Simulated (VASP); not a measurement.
A run of VASP 6.6.1 is set up as follows.

INCAR

```
PREC = Accurate
ENCUT = 400
EDIFF = 1E-6
ISMEAR = 0
SIGMA = 0.1
LREAL = F
LASPH = T
NELM = 120
ALGO = Normal
ISIF = 2
LWAVE = F
LCHARG = F
LDIPOL = T
IDIPOL = 3
DIPOL = 0.5 0.5 0.525
GGA = PE
IVDW = 12
NBANDS = 18
GGA_COMPAT = F
NELMDL = -8
```

File KPOINTS:

```
regular mesh
0
Gamma
  12 12 1
```

Contents of POSCAR:

```
Te2Pd
1.0
    3.5050283840      0.0000000000      0.0000000000
   -1.7525141920      3.0354436215      0.0000000000
    0.0000000000      0.0000000000     24.3390901358
Pd Te
1 2
Direct
    0.6666666667      1.3333333333      0.5254734928
    0.3333333333      0.6666666667      0.6014641490
    0.3333333333      0.6666666667      0.4494828365
```

Potentials or basis: VASP PAW PBE potentials, release 64 (Pd, Te).

Command:

```sh
$ cat potpaw_PBE.64/Pd/POTCAR potpaw_PBE.64/Te/POTCAR > POTCAR
$ mpirun -np 1 vasp_std > vasp.out
```

Task: What does it give for the band gap on the k mesh?

Result: Zero (bands 11 and 12 overlap by 2.84 eV).

Task: What does it give for the dispersion energy per atom?

Result: -0.387 eV.

Caveat: spin-orbit coupling is left out, which moves the levels of the heavy elements.

The PBE+D3(BJ) single point behind this (3 atoms in its input) took 1.9 min (wall time) on one MPI rank of Intel Xeon 8481C. The host was shared, so the time is rough.
